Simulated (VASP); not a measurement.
# Rb2CoO2 (I4/mmm) in VASP: single point with PBE

Aim: the single point of Rb2CoO2 with PBE.

Everything below comes from runs of VASP 6.6.1. Logs are shortened: lines on timing, memory, paths and dates and some standing lists are left out, and cuts for length are marked.

## Step 1: The cell of the first run

The structure is tetragonal, space group I4/mmm (No. 139). Conventional cell: a = 4.229 Å, b = 4.229 Å, c = 13.346 Å, α = 90.00°, β = 90.00°, γ = 90.00°. Within 4.3 Å of Rb (site symmetry 4mm) lie 5 O at 2.91 to 3.01 Å and 4 Co at 3.64 Å and 9 Rb at 3.92 to 4.23 Å. O (site symmetry 4mm) has 1 Co at 1.70 Å within 2.3 Å. Within 2.3 Å of Co (site symmetry 4/mmm) lie 2 O at 1.70 Å.

## Step 2: Single point, PBE

INCAR reads:

```
PREC = Accurate
ENCUT = 600
EDIFF = 1E-6
ISMEAR = -1
SIGMA = 0.1
LREAL = False
LASPH = True
NELM = 120
ALGO = Normal
ISIF = 2
LWAVE = False
LCHARG = False
GGA = PE
NBANDS = 28
GGA_COMPAT = False
```

KPOINTS reads:

```
regular mesh
0
Gamma
  8 8 8
```

POSCAR reads:

```
Rb2CoO2
1.0
    0.0000000000      4.2292600000      0.0000000000
    4.2292600000      0.0000000000      0.0000000000
    2.1146300000      2.1146300000     -6.6728100000
Rb O Co
2 2 1
Direct
    0.3451000000      0.3451000000      0.3098000000
    0.6549000000      0.6549000000      0.6902000000
    0.1273000000      0.1273000000      0.7454000000
    0.8727000000      0.8727000000      0.2546000000
    0.0000000000      0.0000000000      0.0000000000
```

Potentials or basis: VASP PAW PBE potentials, release 64 (Rb_sv, O, Co).

Started as:

```bash
cat potpaw_PBE.64/Rb_sv/POTCAR potpaw_PBE.64/O/POTCAR potpaw_PBE.64/Co/POTCAR > POTCAR
mpirun -np 1 vasp_std > vasp.out
```

OUTCAR:

```text
PREC = Accurate
   ENCUT = 600
   EDIFF = 1E-6
   ISMEAR = -1
   LREAL = False
   LASPH = True
   NELM = 120
   ISIF = 2
   GGA = PE

 ion  position               nearest neighbor table
   1  0.345  0.345  0.310-   3 2.91   4 3.01   4 3.01   4 3.01   4 3.01   5 3.64   5 3.64   5 3.64
                             5 3.64   2 3.92   2 3.92   2 3.92   2 3.92   2 4.13
   2  0.655  0.655  0.690-   4 2.91   3 3.01   3 3.01   3 3.01   3 3.01   5 3.64   5 3.64   5 3.64
                             5 3.64   1 3.92   1 3.92   1 3.92   1 3.92   1 4.13
   3  0.127  0.127  0.745-   5 1.70   1 2.91   2 3.01   2 3.01   2 3.01   2 3.01
   4  0.873  0.873  0.255-   5 1.70   2 2.91   1 3.01   1 3.01   1 3.01   1 3.01
   5  0.000  0.000  0.000-   3 1.70   4 1.70   2 3.64   1 3.64   2 3.64   1 3.64   1 3.64   2 3.64
                             2 3.64   1 3.64

  LATTYP: Found a body centered tetragonal cell.
 ALAT       =     4.2292600000
 C/A-ratio  =     3.1555449417

  Lattice vectors:

 A1 = (  -2.1146300000,   2.1146300000,   6.6728100000)
 A2 = (   2.1146300000,  -2.1146300000,   6.6728100000)
 A3 = (   2.1146300000,   2.1146300000,  -6.6728100000)

Analysis of symmetry for initial positions (statically):
=====================================================================
 Subroutine PRICEL returns:
 Original cell was already a primitive cell.

 Routine SETGRP: Setting up the symmetry group for a
 body centered tetragonal supercell.

 Subroutine GETGRP returns: Found 16 space group operations
 (whereof 16 operations were pure point group operations)
 out of a pool of 16 trial point group operations.

The static configuration has the point symmetry D_4h.

Analysis of symmetry for dynamics (positions and initial velocities):
=====================================================================
 Subroutine PRICEL returns:
 Original cell was already a primitive cell.

 Routine SETGRP: Setting up the symmetry group for a
 body centered tetragonal supercell.

 Subroutine GETGRP returns: Found 16 space group operations
 (whereof 16 operations were pure point group operations)
 out of a pool of 16 trial point group operations.

The dynamic configuration has the point symmetry D_4h.

 Subroutine INISYM returns: Found 16 space group operations
 (whereof 16 operations are pure point group operations),
 and found     1 'primitive' translations

----------------------------------------------------------------------------------------

                                     Primitive cell

  volume of cell :     119.3542

  direct lattice vectors                    reciprocal lattice vectors
     0.000000000  4.229260000  0.000000000     0.000000000  0.236447984  0.074930951
     4.229260000  0.000000000  0.000000000     0.236447984  0.000000000  0.074930951
     2.114630000  2.114630000 -6.672810000     0.000000000  0.000000000 -0.149861902

  length of vectors
     4.229260000  4.229260000  7.312298775     0.248036885  0.248036885  0.149861902

  position of ions in fractional coordinates (direct lattice)
     0.345100000  0.345100000  0.309800000
     0.654900000  0.654900000  0.690200000
     0.127300000  0.127300000  0.745400000
     0.872700000  0.872700000  0.254600000
     0.000000000  0.000000000  0.000000000

  ion indices of the primitive-cell ions
   primitive index   ion index
                 1           1
                 2           2
                 3           3
                 4           4
                 5           5

----------------------------------------------------------------------------------------

 KPOINTS: regular mesh

Automatic generation of k-mesh.
 Grid dimensions read from file:
 generate k-points for:    8    8    8

 Generating k-lattice:

  Cartesian coordinates                     Fractional coordinates (reciprocal lattice)
     0.000000000  0.029555998  0.009366369     0.125000000  0.000000000 -0.000000000
     0.029555998  0.000000000  0.009366369     0.000000000  0.125000000 -0.000000000
     0.000000000  0.000000000 -0.018732738     0.000000000  0.000000000  0.125000000

  Length of vectors
     0.031004611  0.031004611  0.018732738

  Shift w.r.t. Gamma in fractional coordinates (k-lattice)
     0.000000000  0.000000000  0.000000000

 Subroutine IBZKPT returns following result:
 ===========================================

 Found     59 irreducible k-points:

 Following reciprocal coordinates:
            Coordinates               Weight
  0.000000  0.000000  0.000000      1.000000
  0.125000  0.000000  0.000000      8.000000
  0.250000  0.000000  0.000000      8.000000
  0.375000  0.000000  0.000000      8.000000
  0.500000  0.000000  0.000000      4.000000
  0.125000  0.125000  0.000000      8.000000
[... 16 lines left out ...]
  0.250000  0.000000  0.125000      4.000000
  0.375000  0.000000  0.125000      8.000000
 [... further k-points ...]
   k-points           NKPTS =     59   k-points in BZ     NKDIM =     59   number of bands    NBANDS=     28
   number of dos      NEDOS =    301   number of ions     NIONS =      5
   total plane-waves  NPLWV =  77760
   dimension x,y,z NGX =    36 NGY =   36 NGZ =   60
   dimension x,y,z NGXF=    72 NGYF=   72 NGZF=  120
   ions per type =               2   2   1
   NGX,Y,Z   is equivalent  to a cutoff of  14.15, 14.15, 13.64 a.u.
   NGXF,Y,Z  is equivalent  to a cutoff of  28.30, 28.30, 27.28 a.u.
 SYSTEM =  unknown system
   PREC   = accura    normal or accurate (medium, high low for compatibility)
   ISTART =      0    job   : 0-new  1-cont  2-samecut
   ICHARG =      2    charge: 1-file 2-atom 10-const
   ISPIN  =      1    spin polarized calculation?
   LNONCOLLINEAR =      F non collinear calculations
   LSORBIT =      F    spin-orbit coupling
   LASPH  =      T    aspherical Exc in radial PAW
   ENCUT  =  600.0 eV  44.10 Ry    6.64 a.u.   8.45  8.45 14.60*2*pi/ulx,y,z
   NELM   =    120;   NELMIN=  2; NELMDL= -5     # of ELM steps
   EDIFF  = 0.1E-05   stopping-criterion for ELM
   LREAL  =      F    real-space projection
   EDIFFG = 0.1E-04   stopping-criterion for IOM
   NSW    =      0    number of steps for IOM
   IBRION =     -1    ionic relax: 0-MD 1-quasi-New 2-CG
   NFREE  =      0    steps in history (QN), initial steepest desc. (CG)
   ISIF   =      2    stress and relaxation
   ISYM   =      2    0-nonsym 1-usesym 2-fastsym
   POTIM  = 0.5000    time-step for ionic-motion
   TEBEG  =    0.0;   TEEND  =   0.0 temperature during run
   PSTRESS=    0.0 pullay stress
   NELECT =      39.0000    total number of electrons
   NUPDOWN=      -1.0000    fix difference up-down
   EMIN   =  10.00;   EMAX   =-10.00  energy-range for DOS
   EFERMI =   0.00;   METHOD = LEGACY
   ISMEAR =    -1;   SIGMA  =   0.10  broadening in eV -4-tet -1-fermi 0-gaus
   EFERMI_NEDOS =   21; number of points for ismear=-14 and -15
   IALGO  =     38    algorithm
   IMIX   =      4    mixing-type and parameters
     AMIX     =   0.40;   BMIX     =  1.00
     AMIX_MAG =   1.60;   BMIX_MAG =  1.00
  volume/ion in A,a.u.               =      23.87       161.09
  Fermi-wavevector in a.u.,A,eV,Ry     =   1.127588  2.130833 17.299198  1.271455
  Thomas-Fermi vector in A             =   2.264275
   LORBIT       =      0    0 simple, 1 ext, 2 COOP (PROOUT), +10 PAW based schemes
   GGA     = PE    functional components
   LHFCALC =     F    Hartree Fock is set to
   AEXX    =    0.0000 exact exchange contribution
   IVDW    =     0    specifies the selected vdW correction
   LEPSILON=     F    determine dielectric tensor
   LRPA    =     F    only Hartree local field effects (RPA)
 non-spin polarized calculation
  energy-cutoff  :      600.00
  volume of cell :      119.35
 maximum number of plane-waves:      4006
 NGX is ok and might be reduce to    36
   NGX = 17   NGY = 17   NGZ = 29

 number of electron      38.9999996 magnetization

 Free energy of the ion-electron system (eV)
  ---------------------------------------------------
  ext. energy  EPLUGINS =         0.00000000
  ---------------------------------------------------
  free energy    TOTEN  =       -23.76557744 eV

  energy without entropy =      -23.51378087  energy(sigma->0) =      -23.63967916

 E-fermi :   1.3693     XC(G=0):  -8.2684

 val. band max:        1.3513731642   @ k =   0.5000   0.0000   0.0000
 cond. band min:       1.3717557025   @ k =  -0.3750   0.0000   0.2500
 fundamental gap:      0.0203825384
 Fermi energy:         1.3693297641

 k-point     1 :       0.0000    0.0000    0.0000
  band No.  band energies     occupation
      1     -25.5388      2.00000
      2     -25.4545      2.00000
      3     -16.5935      2.00000
      4     -16.1131      2.00000
      5      -9.9788      2.00000
      6      -9.6274      2.00000
[... 20 lines left out ...]
     27       8.0359      0.00000
     28       8.0359      0.00000

 k-point     2 :       0.1250    0.0000    0.0000
  band No.  band energies     occupation
      1     -25.5331      2.00000
      2     -25.4551      2.00000
      3     -16.6002      2.00000
      4     -16.1171      2.00000
      5      -9.9622      2.00000
      6      -9.6418      2.00000
[... 20 lines left out ...]
     27       7.8780      0.00000
     28       7.9120      0.00000

 k-point     3 :       0.2500    0.0000    0.0000
  band No.  band energies     occupation
      1     -25.5178      2.00000
      2     -25.4578      2.00000
      3     -16.6166      2.00000
      4     -16.1266      2.00000
      5      -9.9183      2.00000
      6      -9.6806      2.00000
[... 20 lines left out ...]
     27       7.9167      0.00000
     28       8.1827      0.00000

 k-point     4 :       0.3750    0.0000    0.0000
  band No.  band energies     occupation
      1     -25.4981      2.00000
      2     -25.4648      2.00000
      3     -16.6330      2.00000
      4     -16.1363      2.00000
      5      -9.8618      2.00000
      6      -9.7333      2.00000
[... 578 lines left out ...]
     27       7.5902      0.00000
     28       7.5902      0.00000

 k-point    23 :       0.2500    0.0000    0.1250
  band No.  band energies     occupation
      1     -25.5189      2.00000
      2     -25.4566      2.00000
      3     -16.6138      2.00000
      4     -16.1293      2.00000
      5      -9.9370      2.00000
      6      -9.6729      2.00000
[... 20 lines left out ...]
     27       8.1444      0.00000
     28       8.3247      0.00000

 k-point    24 :       0.3750    0.0000    0.1250
  band No.  band energies     occupation
      1     -25.5001      2.00000
      2     -25.4628      2.00000
      3     -16.6303      2.00000
      4     -16.1389      2.00000
      5      -9.8921      2.00000
      6      -9.7108      2.00000
[... 20 lines left out ...]
     27       8.3447      0.00000
     28       8.3612      0.00000

 [... further k-points ...]
[... 5 lines left out ...]
  --------------------------------------------------------------------------------------
  -------------------------------------------------------------------------------------
  Total       -0.0164201     -0.0164201     -2.5341484      0.0000000      0.0000000      0.0000000
  in kB       -0.2204184     -0.2204184    -34.0177112      0.0000000      0.0000000      0.0000000
  external PRESSURE =     -11.4861827 kB  Pullay stress =       0.0000000 kB

 VOLUME and BASIS-vectors are now :
 -----------------------------------------------------------------------------
  energy-cutoff  :      600.00
  volume of cell :      119.35
      direct lattice vectors                 reciprocal lattice vectors
     0.000000000  4.229260000  0.000000000     0.000000000  0.236447984  0.074930951
     4.229260000  0.000000000  0.000000000     0.236447984  0.000000000  0.074930951
     2.114630000  2.114630000 -6.672810000     0.000000000  0.000000000 -0.149861902

 POSITION                                       TOTAL-FORCE (eV/Angst)
 -----------------------------------------------------------------------------------
      2.11463      2.11463     -2.06724         0.000000      0.000000      0.310659
      4.22926      4.22926     -4.60557         0.000000      0.000000     -0.310659
      2.11463      2.11463     -4.97391        -0.000000     -0.000000     -0.577809
      4.22926      4.22926     -1.69890         0.000000      0.000000      0.577809
      0.00000      0.00000      0.00000         0.000000      0.000000      0.000000
 -----------------------------------------------------------------------------------
    total drift:                                0.000000      0.000000     -0.000000

  FREE ENERGIE OF THE ION-ELECTRON SYSTEM (eV)
  ---------------------------------------------------
  free  energy   TOTEN  =       -23.7655774378 eV

  energy  without entropy=      -23.5137808728  energy(sigma->0) =      -23.63967916
```

Wall time 3.3 min (1 thread of Intel Xeon Platinum 8488C (Sapphire Rapids), shared host); peak memory 0.4 GiB.

What came out:

* Free energy: -23.7656 eV
* Pressure: -1.1 GPa
* Largest force: 0.578 eV/Å
* Band gap on the k mesh: zero (an odd number of electrons rules out a gap without spin polarisation)

Forces on the atoms (eV/Å):
```
Rb   0.000  0.000  0.311
Rb   0.000  0.000 -0.311
O    0.000  0.000 -0.578
O    0.000  0.000  0.578
Co   0.000  0.000  0.000
```

Levels at points of the mesh, in eV from the Fermi level:
| k point | band 15 | band 16 | band 17 | band 18 | band 19 | band 20 | band 21 | band 22 | band 23 | band 24 |
| --- | --- | --- | --- | --- | --- | --- | --- | --- | --- | --- |
| (0.00, 0.00, 0.00) | -2.72 | -2.72 | -1.47 | -0.62 | -0.40 | 0.20 | 0.20 | 2.16 | 3.93 | 5.23 |
| (0.50, 0.00, 0.00) | -2.99 | -2.96 | -1.08 | -0.47 | -0.31 | -0.02 | 0.10 | 2.90 | 4.64 | 4.76 |
| (0.50, 0.50, 0.00) | -2.90 | -2.82 | -0.58 | -0.30 | -0.27 | 0.14 | 0.18 | 2.94 | 3.78 | 4.70 |
| (0.00, 0.00, 0.50) | -2.66 | -2.66 | -1.61 | -0.63 | -0.40 | 0.21 | 0.21 | 2.97 | 3.80 | 3.89 |

Caveat: an odd number of electrons without spin polarisation forces a metal; a magnetic or distorted state may lie lower; the run has no spin polarisation. Spin polarisation is off, so any magnetic state and its effect on volume and gap are missing.
